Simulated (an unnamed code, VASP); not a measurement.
This is a calculation of HfC for VASP 6.6.1.

The input POSCAR:

```
HfC
1.0
    0.0000000000      2.3250000000      2.3250000000
    2.3250000000      0.0000000000      2.3250000000
    2.3250000000      2.3250000000      0.0000000000
Hf C
1 1
Direct
    0.5000000000      0.5000000000      0.5000000000
    0.0000000000      0.0000000000      0.0000000000
```

The input INCAR.step1:

```
SYSTEM = HfC
PREC     = Accurate       ! precision mode
ENCUT    = 520            ! plane-wave cutoff, eV
EDIFF    = 1E-5           ! SCF threshold, eV
ISMEAR   = -1             ! smearing method
SIGMA    = 0.05           ! smearing width, eV
LREAL    = .FALSE.        ! projectors in reciprocal space
LASPH    = .TRUE.         ! aspherical terms in the spheres
NELM     = 80             ! most SCF steps
ALGO     = Normal         ! electronic algorithm
ISIF     = 2              ! what is computed and relaxed
LWAVE    = .TRUE.         ! write WAVECAR
LCHARG   = .FALSE.        ! write CHGCAR
NBANDS   = 14             ! bands
GGA      = PE             ! functional
KPAR     = 2
```

INCAR.step2

```
SYSTEM = HfC
PREC     = Accurate       ! precision mode
ENCUT    = 520            ! plane-wave cutoff, eV
EDIFF    = 1E-6           ! SCF threshold, eV
ISMEAR   = -1             ! smearing method
SIGMA    = 0.05           ! smearing width, eV
LREAL    = .FALSE.        ! projectors in reciprocal space
LASPH    = .TRUE.         ! aspherical terms in the spheres
NELM     = 80             ! most SCF steps
ALGO     = Normal         ! electronic algorithm
ISIF     = 2              ! what is computed and relaxed
LWAVE    = .FALSE.        ! write WAVECAR
LCHARG   = .FALSE.        ! write CHGCAR
GGA      = PE             ! functional
LHFCALC  = .TRUE.         ! exact exchange
AEXX     = 0.25           ! exact-exchange fraction
PRECFOCK = Normal       
NBANDS   = 14             ! bands
ISTART   = 1            
KPAR     = 2
```

The input KPOINTS:

```
regular mesh
0
G
  8 8 8
  0 0 0
```

Potentials or basis: VASP PAW PBE potentials, release 64 (Hf_pv, C).

Launch:

```console
$ cat potpaw_PBE.64/Hf_pv/POTCAR potpaw_PBE.64/C/POTCAR > POTCAR
$ cp INCAR.step1 INCAR
$ mpirun -np 2 vasp_std > vasp.out
$ cp INCAR.step2 INCAR
$ mpirun -np 2 vasp_std > vasp.out
```

Question: Translate it to the unnamed code. Potentials there: unnamed-code PAW.

Answer: As run (the cutoff follows the program's own potentials):

The input input:

```
crystal:
  lattice:
    - [0.0, 2.325, 2.325]
    - [2.325, 0.0, 2.325]
    - [2.325, 2.325, 0.0]
  atoms:
    - { symbol: Hf, position: [0.5, 0.5, 0.5] }
    - { symbol: C, position: [0.0, 0.0, 0.0] }
hamiltonian:
  xc: pbe0
  pseudopotentials: { kind: paw }
kpoints:
  mp_grid: { grid: [8, 8, 8] }
scf:
  occupations: { method: fermi_dirac, width: 0.05 }
output:
  forces: true
  stress: true
  eigenvalues: true
```

Both were run:

|  | VASP | unnamed code | unnamed code less VASP |
| --- | --- | --- | --- |
| gap on the k mesh at the Fermi level (eV) | none | none | - |
| pressure (GPa) | -4.3 | -1.3 | +2.97 |

A gap of «none» marks a metal or a gap that the smearing closes. VASP's potentials hold 14 valence electrons a cell and the unnamed code's 30, so a difference there can come from the potentials and not from the codes.

Neither program's run includes spin-orbit coupling.

Time and hardware:

|  | VASP | unnamed code |
| --- | --- | --- |
| wall time | not given | 47 s |
| run on | 2 cores (one MPI rank each) | 2 threads |
| processor | Intel Xeon Platinum 8488C (Sapphire Rapids) | AMD EPYC 7R13 (Zen 3) |
| GPUs | none | 1 NVIDIA H100 GPU |
| launch command | `mpirun -np 2 vasp_std > vasp.out` | not recorded |

Each run was timed once on a shared host, so it is rough. A time includes anything else that the run computed. The unnamed code was a development build.
